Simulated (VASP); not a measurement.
Li8BrCl7:

```
Cl Br Li
1.0
    10.21550    0.00000    0.00000
     0.00000   10.21550    0.00000
     0.00000    0.00000   10.21550
Cl Br Li
28 4 32
Direct
  0.24768 0.00007 0.99806
  0.24724 0.99895 0.50112
  0.24860 0.50004 0.00058
  0.25141 0.49905 0.50178
  0.74913 0.99929 0.50090
  0.75270 0.49889 0.00113
  0.74962 0.49874 0.50114
  0.99988 0.24963 0.99804
  0.00183 0.25317 0.49670
  0.00037 0.75175 0.00256
  0.99656 0.75162 0.50275
  0.50117 0.25049 0.99857
  0.50253 0.74909 0.99943
  0.49662 0.74773 0.50275
  0.99706 0.00148 0.25068
  0.00123 0.00335 0.74704
  0.00302 0.50045 0.25182
  0.99850 0.50292 0.74696
  0.50061 0.00022 0.25163
  0.49999 0.50431 0.24801
  0.49886 0.49654 0.75259
  0.24924 0.25085 0.24972
  0.24458 0.25021 0.74858
  0.25350 0.74842 0.24692
  0.74669 0.25208 0.24937
  0.75089 0.24846 0.75171
  0.74907 0.75040 0.25263
  0.74872 0.74929 0.75072
  0.75314 0.00010 0.00132
  0.49955 0.25317 0.49962
  0.50024 0.99840 0.75195
  0.24413 0.74500 0.75418
  0.00284 0.99725 0.99830
  0.99897 0.00280 0.50202
  0.99824 0.49959 0.99983
  0.99954 0.49951 0.49818
  0.49759 0.99830 0.99675
  0.50261 0.99829 0.50135
  0.50149 0.49879 0.00058
  0.50095 0.50155 0.49836
  0.24726 0.25331 0.00250
  0.24759 0.25165 0.49823
  0.24932 0.74781 0.99905
  0.25305 0.74970 0.50261
  0.74586 0.25038 0.00074
  0.75205 0.24837 0.49819
  0.75061 0.75096 0.99782
  0.75219 0.74862 0.49998
  0.24710 0.00173 0.24891
  0.24873 0.00157 0.75284
  0.24697 0.50424 0.25024
  0.25033 0.50038 0.75083
  0.74929 0.00371 0.25154
  0.74649 0.99745 0.74763
  0.75127 0.49846 0.25005
  0.74818 0.50198 0.74668
  0.99945 0.24985 0.25078
  0.00069 0.24843 0.74872
  0.00164 0.74682 0.24870
  0.00097 0.74988 0.75053
  0.49990 0.25214 0.25314
  0.49924 0.24856 0.75061
  0.49851 0.75069 0.25102
  0.50052 0.75235 0.74937
```

* Program: VASP 6.6.1
* Task: relaxation of volume and atoms at fixed shape
* Functional: PBEsol
* Potentials or basis: VASP PAW PBE potentials, release 64 (Cl, Br, Li_sv)
* Cutoff: 880 eV
* k mesh: 1 × 1 × 1, shifted
* Occupations: fermi-dirac, width 0.05 eV
* Spin: no spin polarisation

At the start: pressure 0.2 GPa; volume 16.66 Å³/atom.

Q: How do energy, volume and symmetry change on relaxing?

A: Over 10 steps the energy falls by 4.9 meV/atom and the volume is 16.70 Å³/atom (+0.3 %); space group P1 (No. 1, to 0.1 Å) before, R32 (No. 155, to 0.1 Å).

The path:
```csv
step,energy change (eV),largest force (eV/Å),pressure (GPa),volume (Å³)
1,0.0000,0.3654,0.17,1066.05
2,-0.0842,0.3038,0.05,1068.78
3,-0.2302,0.1320,-0.26,1076.99
4,-0.2485,0.1472,-0.38,1080.74
5,-0.2850,0.1186,-0.06,1070.26
6,-0.2926,0.1011,0.18,1062.61
7,-0.3054,0.0468,0.10,1064.94
8,-0.3091,0.0365,0.06,1066.63
9,-0.3094,0.0360,0.04,1067.24
10,-0.3119,0.0246,-0.01,1069.09
```

Final structure:
```
CELL_PARAMETERS angstrom
10.22519 0.00000 0.00000
0.00000 10.22519 0.00000
0.00000 0.00000 10.22519
ATOMIC_POSITIONS crystal
Cl 0.24842 0.00153 0.00312
Cl 0.24689 0.00021 0.49730
Cl 0.24938 0.49885 0.00143
Cl 0.24831 0.50065 0.49870
Cl 0.75242 0.99870 0.49887
Cl 0.75009 0.50001 0.00016
Cl 0.75096 0.50164 0.49973
Cl 0.00064 0.25151 0.00010
Cl 0.99948 0.25053 0.49965
Cl 0.99947 0.74859 0.00163
Cl 0.99875 0.75020 0.49875
Cl 0.49814 0.25261 0.00145
Cl 0.50007 0.74722 0.00291
Cl 0.50139 0.74876 0.49764
Cl 0.00071 0.00039 0.25144
Cl 0.99921 0.00131 0.74868
Cl 0.99970 0.50081 0.25036
Cl 0.99798 0.49872 0.74976
Cl 0.49819 0.99880 0.25026
Cl 0.49962 0.50172 0.24874
Cl 0.50118 0.49973 0.75199
Cl 0.24822 0.25077 0.24890
Cl 0.24632 0.25132 0.75118
Cl 0.24978 0.75087 0.25052
Cl 0.75099 0.25179 0.24992
Cl 0.75232 0.25261 0.74982
Cl 0.74969 0.74900 0.25156
Cl 0.75067 0.74731 0.74872
Br 0.75084 0.00015 0.00124
Br 0.49921 0.25171 0.49889
Br 0.49915 0.00023 0.75032
Br 0.24797 0.74851 0.75084
Li 0.00727 0.99987 0.00121
Li 0.00126 0.99967 0.49859
Li 0.00046 0.49951 0.99935
Li 0.00004 0.50230 0.49987
Li 0.49224 0.99805 0.00814
Li 0.49829 0.99237 0.49245
Li 0.49947 0.50071 0.00194
Li 0.49983 0.50748 0.49851
Li 0.24766 0.25192 0.00200
Li 0.24236 0.25018 0.49828
Li 0.25007 0.74803 0.00832
Li 0.24895 0.75012 0.49358
Li 0.75043 0.25700 0.99966
Li 0.75659 0.25100 0.49998
Li 0.75008 0.74302 0.00124
Li 0.75209 0.74836 0.49830
Li 0.24720 0.00211 0.25165
Li 0.24123 0.00735 0.74871
Li 0.24981 0.50050 0.25018
Li 0.24828 0.49211 0.75021
Li 0.75084 0.00042 0.25719
Li 0.75650 0.00104 0.74243
Li 0.74988 0.50051 0.25136
Li 0.75072 0.49853 0.74735
Li 0.99962 0.25014 0.24792
Li 0.99800 0.25186 0.75123
Li 0.99834 0.74973 0.25039
Li 0.99173 0.74852 0.75003
Li 0.49932 0.25170 0.24315
Li 0.50077 0.25704 0.75827
Li 0.50188 0.74949 0.24912
Li 0.50646 0.74194 0.75183
```

Caveat: the PAW data sets were made with another functional, which shifts forces and pressure a little.

Timing: the PBEsol cell relaxation behind this (64 atoms in its input) took 34 min of wall time on 4 MPI ranks of Intel Xeon Platinum 8488C (Sapphire Rapids). Command: `mpirun -np 4 vasp_std > vasp.out`. The host was shared with other jobs.
